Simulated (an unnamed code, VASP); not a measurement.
## One calculation of BaF2, two programs

Contents of INCAR:

```
SYSTEM = BaF2
  PREC = Accurate
  ENCUT = 520
  EDIFF = 1E-8
  ISMEAR = -1
  SIGMA = 0.02
  LREAL = .FALSE.
  LASPH = .TRUE.
  NELM = 100
  ALGO = Normal
  ISIF = 2
  LWAVE = .FALSE.
  LCHARG = .FALSE.
  GGA = PE
  LEFG = .TRUE.
  NBANDS = 60
```

KPOINTS

```
regular mesh
0
G
  3 5 3
  0 0 0
```

File POSCAR:

```
BaF2
1.0
    6.7135266200      0.0000000000      0.0000000000
    0.0000000000      4.0526089100      0.0000000000
    0.0000000000      0.0000000000      7.9785111900
Ba F
4 8
Direct
    0.2491609600      0.7500000000      0.1167905900
    0.2508390400      0.2500000000      0.6167905900
    0.7508390400      0.2500000000      0.8832094100
    0.7491609600      0.7500000000      0.3832094100
    0.0304082600      0.2500000000      0.3295860700
    0.6423202700      0.2500000000      0.5693078000
    0.9695917400      0.7500000000      0.6704139300
    0.3576797300      0.7500000000      0.4306922000
    0.4695917400      0.7500000000      0.8295860700
    0.8576797300      0.7500000000      0.0693078000
    0.1423202700      0.2500000000      0.9306922000
    0.5304082600      0.2500000000      0.1704139300
```

Input for the unnamed code:

```yaml
crystal:
  lattice:
    - [6.71352662, 0.0, 0.0]
    - [0.0, 4.05260891, 0.0]
    - [0.0, 0.0, 7.97851119]
  atoms:
    - { symbol: Ba, position: [0.24916096, 0.75, 0.11679059] }
    - { symbol: Ba, position: [0.25083904, 0.25, 0.61679059] }
    - { symbol: Ba, position: [0.75083904, 0.25, 0.88320941] }
    - { symbol: Ba, position: [0.74916096, 0.75, 0.38320941] }
    - { symbol: F, position: [0.03040826, 0.25, 0.32958607] }
    - { symbol: F, position: [0.64232027, 0.25, 0.5693078] }
    - { symbol: F, position: [0.96959174, 0.75, 0.67041393] }
    - { symbol: F, position: [0.35767973, 0.75, 0.4306922] }
    - { symbol: F, position: [0.46959174, 0.75, 0.82958607] }
    - { symbol: F, position: [0.85767973, 0.75, 0.0693078] }
    - { symbol: F, position: [0.14232027, 0.25, 0.9306922] }
    - { symbol: F, position: [0.53040826, 0.25, 0.17041393] }
kpoints:
  mp_grid: { grid: [3, 5, 3] }
scf:
  occupations: { method: fermi_dirac, width: 0.02 }
hamiltonian:
  xc: pbe
  pseudopotentials: { kind: paw }
output:
  forces: true
  stress: true
  populations: true
  efg: { quadrupole_moments_barn: { Ba: 0.236 }, contact_densities: true }
  write_density: true
  write_potential: true
  elf: true
  volumetric_format: npy
```

Alike in both runs: task electric field gradients; functional PBE; k mesh 3 × 5 × 3; occupations fermi-dirac, width 0.02 eV; no spin polarisation.

|  | VASP | unnamed code |
| --- | --- | --- |
| version | VASP 6.6.1 | unnamed code |
| potentials or method | VASP PAW PBE potentials, release 64 (Ba_sv, F) | plane-wave PAW, scalar-relativistic |
| plane-wave cutoff (eV) | 520 | 420 |
| valence electrons in the cell | 96 | 96 |

VASP gave:

```
gap on the k mesh at the Fermi level (eV)                     : 7.03
pressure (GPa)                                                : 2.1
traceless stress, the component that is largest in VASP (GPa) : 0.08
rms of the force components (eV/Å)                            : 0.013
size of Vzz on the site where it differs most (V/Å²)          : 77.3
```

**Question.** Which values does the unnamed code return?

**Answer.** gap on the k mesh at the Fermi level (eV): 7.07; pressure (GPa): 1.0; traceless stress, the component that is largest in VASP (GPa): 0.19; rms of the force components (eV/Å): 0.031; size of Vzz on the site where it differs most (V/Å²): 73.1.

Atom by atom the forces differ by 0.018 eV/Å (rms over components). The functional is the same, so the differences come from potentials, cutoffs and numerics.

Neither program's run includes spin-orbit coupling.

Time and hardware:

- unnamed code: 17 s of wall time on 1 thread of an Arm Neoverse V2, started by `dft run input.yaml --threads 1 --pin off --max-ram 2560MiB --backend cpu --events-out ev --progress --plain --runs-dir out`.

Each time is that of a single run on a host shared with other jobs, which can slow it. A run may also have computed things that aren't shown. The unnamed code was a development build. These times show the scale of the cost.
